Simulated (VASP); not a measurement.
# Fe (P6_3/mmc) in VASP: notebook

The runs below take Fe through single point, with PBEsol.

Everything below comes from runs of VASP 6.6.1. Logs are shortened: lines on timing, memory, paths and dates and some standing lists are left out, and cuts for length are marked.

## (1) The cell of the first run

The structure is hexagonal, space group P6_3/mmc (No. 194). Conventional cell: a = 2.493 Å, b = 2.493 Å, c = 3.943 Å, α = 90.00°, β = 90.00°, γ = 120.00°. Within 3.2 Å of Fe (site symmetry -6m2) lie 12 Fe at 2.44 to 2.49 Å.

## (2) Single point, PBEsol (volume scaled by 1.08)

File INCAR:

```
SYSTEM = Fe
PREC = Accurate
ENCUT = 520
EDIFF = 1E-6
ISMEAR = -1
SIGMA = 0.1
LREAL = .False.
LASPH = .True.
NELM = 80
ALGO = Normal
ISIF = 2
LWAVE = .False.
LCHARG = .False.
GGA = PS
NBANDS = 15
```

File KPOINTS:

```
Automatic mesh
0
Gamma
  17 17 9
  0 0 0
```

File POSCAR:

```
Fe
1.0
    2.4931326781      0.0000000000      0.0000000000
   -1.2465663391      2.1591162342      0.0000000000
    0.0000000000      0.0000000000      3.9426973207
Fe
2
Direct
    0.3333333333      0.6666666667      0.2500000000
    0.6666666667      0.3333333333      0.7500000000
```

Potentials or basis: VASP PAW PBE potentials, release 64 (Fe).

Command:

```bash
> cat potpaw_PBE.64/Fe/POTCAR > POTCAR
> mpirun -np 1 vasp_std > vasp.out
```

OUTCAR:

```text
SYSTEM = Fe
   PREC = Accurate
   ENCUT = 520
   EDIFF = 1E-6
   ISMEAR = -1
   LREAL = .False.
   LASPH = .True.
   NELM = 80
   ISIF = 2
   GGA = PS

 ion  position               nearest neighbor table
   1  0.333  0.667  0.250-   2 2.44   2 2.44   2 2.44   2 2.44   2 2.44   2 2.44
   2  0.667  0.333  0.750-   1 2.44   1 2.44   1 2.44   1 2.44   1 2.44   1 2.44

  LATTYP: Found a hexagonal cell.
 ALAT       =     2.4931326781
 C/A-ratio  =     1.5814229846

  Lattice vectors:

 A1 = (   2.4931326781,   0.0000000000,   0.0000000000)
 A2 = (  -1.2465663391,   2.1591162342,   0.0000000000)
 A3 = (   0.0000000000,   0.0000000000,   3.9426973207)

Analysis of symmetry for initial positions (statically):
=====================================================================
 Subroutine PRICEL returns:
 Original cell was already a primitive cell.

 Routine SETGRP: Setting up the symmetry group for a
 hexagonal supercell.

 Subroutine GETGRP returns: Found 24 space group operations
 (whereof 12 operations were pure point group operations)
 out of a pool of 24 trial point group operations.

The static configuration has the point symmetry D_3d.
 The point group associated with its full space group is D_6h.

Analysis of symmetry for dynamics (positions and initial velocities):
=====================================================================
 Subroutine PRICEL returns:
 Original cell was already a primitive cell.

 Routine SETGRP: Setting up the symmetry group for a
 hexagonal supercell.

 Subroutine GETGRP returns: Found 24 space group operations
 (whereof 12 operations were pure point group operations)
 out of a pool of 24 trial point group operations.

The dynamic configuration has the point symmetry D_3d.
 The point group associated with its full space group is D_6h.

 Subroutine INISYM returns: Found 24 space group operations
 (whereof 12 operations are pure point group operations),
 and found     1 'primitive' translations

----------------------------------------------------------------------------------------

                                     Primitive cell

  volume of cell :      21.2234

  direct lattice vectors                    reciprocal lattice vectors
     2.493132678  0.000000000  0.000000000     0.401101798  0.231576231  0.000000000
    -1.246566339  2.159116234  0.000000000     0.000000000  0.463152462  0.000000000
     0.000000000  0.000000000  3.942697321     0.000000000  0.000000000  0.253633469

  length of vectors
     2.493132678  2.493132678  3.942697321     0.463152462  0.463152462  0.253633469

  position of ions in fractional coordinates (direct lattice)
     0.333333333  0.666666667  0.250000000
     0.666666667  0.333333333  0.750000000

  ion indices of the primitive-cell ions
   primitive index   ion index
                 1           1
                 2           2

----------------------------------------------------------------------------------------

 KPOINTS: Automatic mesh

Automatic generation of k-mesh.
 Grid dimensions read from file:
 generate k-points for:   17   17    9

 Generating k-lattice:

  Cartesian coordinates                     Fractional coordinates (reciprocal lattice)
     0.023594223  0.013622131  0.000000000     0.058823529 -0.000000000  0.000000000
     0.000000000  0.027244262  0.000000000     0.000000000  0.058823529  0.000000000
     0.000000000  0.000000000  0.028181497     0.000000000  0.000000000  0.111111111

  Length of vectors
     0.027244262  0.027244262  0.028181497

  Shift w.r.t. Gamma in fractional coordinates (k-lattice)
     0.000000000  0.000000000  0.000000000

 Subroutine IBZKPT returns following result:
 ===========================================

 Found    165 irreducible k-points:

 Following reciprocal coordinates:
            Coordinates               Weight
  0.000000  0.000000  0.000000      1.000000
  0.058824  0.000000  0.000000      6.000000
  0.117647  0.000000  0.000000      6.000000
  0.176471  0.000000  0.000000      6.000000
  0.235294  0.000000  0.000000      6.000000
  0.294118  0.000000  0.000000      6.000000
[... 16 lines left out ...]
  0.411765  0.117647  0.000000     12.000000
  0.176471  0.176471  0.000000      6.000000
 [... further k-points ...]
   k-points           NKPTS =    165   k-points in BZ     NKDIM =    165   number of bands    NBANDS=     15
   number of dos      NEDOS =    301   number of ions     NIONS =      2
   total plane-waves  NPLWV =  12000
   dimension x,y,z NGX =    20 NGY =   20 NGZ =   30
   dimension x,y,z NGXF=    40 NGYF=   40 NGZF=   60
   ions per type =               2
   NGX,Y,Z   is equivalent  to a cutoff of  13.34, 13.34, 12.65 a.u.
   NGXF,Y,Z  is equivalent  to a cutoff of  26.67, 26.67, 25.30 a.u.
 SYSTEM =  Fe
   PREC   = accura    normal or accurate (medium, high low for compatibility)
   ISTART =      0    job   : 0-new  1-cont  2-samecut
   ICHARG =      2    charge: 1-file 2-atom 10-const
   ISPIN  =      1    spin polarized calculation?
   LNONCOLLINEAR =      F non collinear calculations
   LSORBIT =      F    spin-orbit coupling
   LASPH  =      T    aspherical Exc in radial PAW
   ENCUT  =  520.0 eV  38.22 Ry    6.18 a.u.   4.64  4.64  7.33*2*pi/ulx,y,z
   NELM   =     80;   NELMIN=  2; NELMDL= -5     # of ELM steps
   EDIFF  = 0.1E-05   stopping-criterion for ELM
   LREAL  =      F    real-space projection
[... 7 lines left out ...]
   TEBEG  =    0.0;   TEEND  =   0.0 temperature during run
   PSTRESS=    0.0 pullay stress
   NELECT =      16.0000    total number of electrons
   NUPDOWN=      -1.0000    fix difference up-down
   EMIN   =  10.00;   EMAX   =-10.00  energy-range for DOS
   EFERMI =   0.00;   METHOD = LEGACY
   ISMEAR =    -1;   SIGMA  =   0.10  broadening in eV -4-tet -1-fermi 0-gaus
   EFERMI_NEDOS =   21; number of points for ismear=-14 and -15
   IALGO  =     38    algorithm
   IMIX   =      4    mixing-type and parameters
     AMIX     =   0.40;   BMIX     =  1.00
     AMIX_MAG =   1.60;   BMIX_MAG =  1.00
  volume/ion in A,a.u.               =      10.61        71.61
  Fermi-wavevector in a.u.,A,eV,Ry     =   1.489967  2.815629 30.204941  2.220001
  Thomas-Fermi vector in A             =   2.602808
   LORBIT       =      0    0 simple, 1 ext, 2 COOP (PROOUT), +10 PAW based schemes
   GGA     = PS    functional components
   LHFCALC =     F    Hartree Fock is set to
   AEXX    =    0.0000 exact exchange contribution
   IVDW    =     0    specifies the selected vdW correction
   LEPSILON=     F    determine dielectric tensor
   LRPA    =     F    only Hartree local field effects (RPA)
 non-spin polarized calculation
  energy-cutoff  :      520.00
  volume of cell :       21.22
 maximum number of plane-waves:       586
 NGX is ok and might be reduce to    20
   NGX =  9   NGY =  9   NGZ = 15

 number of electron      16.0000007 magnetization

 Free energy of the ion-electron system (eV)
  ---------------------------------------------------
  ext. energy  EPLUGINS =         0.00000000
  ---------------------------------------------------
  free energy    TOTEN  =       -17.79831920 eV

  energy without entropy =      -17.70550499  energy(sigma->0) =      -17.75191209

 E-fermi :   6.2880     XC(G=0): -13.7159

 val. band max:        6.2877429804   @ k =   0.4706   0.0588   0.3333
 cond. band min:       6.2935486917   @ k =   0.2941   0.1176   0.2222
 fundamental gap:      0.0058057114
 Fermi energy:         6.2879854881

 k-point     1 :       0.0000    0.0000    0.0000
  band No.  band energies     occupation
      1      -2.4304      2.00000
      2       1.5748      2.00000
      3       4.7342      2.00000
      4       4.7342      2.00000
      5       4.8485      2.00000
      6       5.1720      1.99997
      7       5.1720      1.99997
      8       5.4971      1.99927
      9       5.4971      1.99927
     10       6.7863      0.01361
     11       6.9681      0.00222
     12       6.9681      0.00222
     13      14.6345      0.00000
     14      27.8591      0.00000
     15      31.3675      0.00000

 k-point     2 :       0.0588    0.0000    0.0000
  band No.  band energies     occupation
      1      -2.3057      2.00000
      2       1.6562      2.00000
      3       4.5593      2.00000
      4       4.8028      2.00000
      5       4.9968      2.00000
      6       5.1374      1.99998
      7       5.2320      1.99995
      8       5.4111      1.99969
      9       5.4497      1.99954
     10       5.9916      1.90187
     11       6.9909      0.00177
     12       7.9227      0.00000
     13      14.6428      0.00000
     14      27.2850      0.00000
     15      29.5924      0.00000

 k-point     3 :       0.1176    0.0000    0.0000
  band No.  band energies     occupation
      1      -1.9384      2.00000
      2       1.8812      2.00000
      3       4.3001      2.00000
      4       4.9205      2.00000
      5       5.0030      1.99999
      6       5.0181      1.99999
      7       5.2245      1.99995
      8       5.3227      1.99987
      9       5.4062      1.99970
     10       5.5637      1.99857
     11       7.0481      0.00100
     12       9.0658      0.00000
     13      14.6719      0.00000
     14      25.3389      0.00000
     15      28.3705      0.00000
[... 343 lines left out ...]
 k-point    23 :       0.4118    0.1176    0.0000
  band No.  band energies     occupation
      1       2.1693      2.00000
      2       2.2815      2.00000
      3       2.4236      2.00000
      4       3.9659      2.00000
      5       4.3817      2.00000
      6       4.7864      2.00000
      7       5.3074      1.99989
      8       7.0110      0.00145
      9       7.1235      0.00047
     10       7.2335      0.00016
     11       9.0797      0.00000
     12      11.4829      0.00000
     13      17.4258      0.00000
     14      18.0211      0.00000
     15      19.0344      0.00000

 k-point    24 :       0.1765    0.1765    0.0000
  band No.  band energies     occupation
      1       0.5034      2.00000
      2       2.8259      2.00000
      3       3.1388      2.00000
      4       3.3254      2.00000
      5       4.5117      2.00000
      6       4.8658      2.00000
      7       5.2364      1.99995
      8       5.8464      1.97613
      9       6.4014      0.48677
     10       6.8881      0.00494
     11       7.1639      0.00031
     12      13.3211      0.00000
     13      15.1308      0.00000
     14      19.2608      0.00000
     15      19.9052      0.00000

 [... further k-points ...]

------------------------ aborting loop because EDIFF is reached ----------------------------------------

  FORCE on cell =-STRESS in cart. coord.  units (eV):
  Direction    XX          YY          ZZ          XY          YZ          ZX
  --------------------------------------------------------------------------------------
  -------------------------------------------------------------------------------------
  Total       -2.7402610     -2.7402610     -2.8419054      0.0000000      0.0000000      0.0000000
  in kB     -206.8653059   -206.8653059   -214.5385534      0.0000000      0.0000000      0.0000000
  external PRESSURE =    -209.4230551 kB  Pullay stress =       0.0000000 kB

 VOLUME and BASIS-vectors are now :
 -----------------------------------------------------------------------------
  energy-cutoff  :      520.00
  volume of cell :       21.22
      direct lattice vectors                 reciprocal lattice vectors
     2.493132678  0.000000000  0.000000000     0.401101798  0.231576231  0.000000000
    -1.246566339  2.159116234  0.000000000     0.000000000  0.463152462  0.000000000
     0.000000000  0.000000000  3.942697321     0.000000000  0.000000000  0.253633469

 POSITION                                       TOTAL-FORCE (eV/Angst)
 -----------------------------------------------------------------------------------
     -0.00000      1.43941      0.98567         0.000000     -0.000000      0.000000
      1.24657      0.71971      2.95702        -0.000000      0.000000      0.000000
 -----------------------------------------------------------------------------------
    total drift:                                0.000000     -0.000000     -0.000000

  FREE ENERGIE OF THE ION-ELECTRON SYSTEM (eV)
  ---------------------------------------------------
  free  energy   TOTEN  =       -17.7983192004 eV

  energy  without entropy=      -17.7055049880  energy(sigma->0) =      -17.75191209
```

Run time: 92 s. Hardware: 1 thread of AMD EPYC 7R13, shared host; peak memory 0.13 GiB.

What came out:

```yaml
Free_energy: -17.7983 eV
Pressure: -20.9 GPa
Band_gap_on_the_k_mesh: zero (band 8 reaches 7.13 eV, above the bottom of band 9 at 5.36 eV)
```

Caveat: the PAW data sets were made with another functional, which shifts forces and pressure a little; the run has no spin polarisation. Spin polarisation is off, so any magnetic state and its effect on volume and gap are missing.

## (3) Single point, PBEsol (volume scaled by 0.88)

File INCAR:

```
SYSTEM = Fe
PREC = Accurate
ENCUT = 600
EDIFF = 1E-6
ISMEAR = -1
SIGMA = 0.1
LREAL = .False.
LASPH = .True.
NELM = 120
ALGO = Normal
ISIF = 2
LWAVE = .False.
LCHARG = .False.
GGA = PS
NBANDS = 23
GGA_COMPAT = .False.
```

File KPOINTS:

```
regular mesh
0
Gamma
  17 17 9
  0 0 0
```

File POSCAR:

```
Fe
1.0
    2.3286186069      0.0000000000      0.0000000000
   -1.1643093035      2.0166428693      0.0000000000
    0.0000000000      0.0000000000      3.6825309872
Fe
2
Direct
    0.3333333333      0.6666666667      0.2500000000
    0.6666666667      0.3333333333      0.7500000000
```

Potentials or basis: VASP PAW PBE potentials, release 64 (Fe_sv).

Command:

```bash
> cat potpaw_PBE.64/Fe_sv/POTCAR > POTCAR
> mpirun -np 1 vasp_std > vasp.out
```

It took 45 s on 1 thread of AMD EPYC 9R45 (Zen 5), shared host; peak memory 0.15 GiB.

The run converged. Its results:

```yaml
Free_energy: -17.8213 eV
Pressure: 49.9 GPa
Band_gap_on_the_k_mesh: zero (band 16 reaches 18.08 eV, above the bottom of band 17 at 15.70 eV)
```

Stress tensor (GPa, compression positive):
```
49.22  0.00  0.00
 0.00 49.22  0.00
 0.00  0.00 51.35
```

Levels at points of the mesh, in eV from the Fermi level:
```tsv
k point	band 12	band 13	band 14	band 15	band 16	band 17	band 18	band 19	band 20	band 21
(0.00, 0.00, 0.00)	-2.13	-1.96	-1.52	-1.52	-1.07	-1.07	0.54	0.92	0.92	10.57
```

Caveat: the PAW data sets were made with another functional, which shifts forces and pressure a little; the run has no spin polarisation.
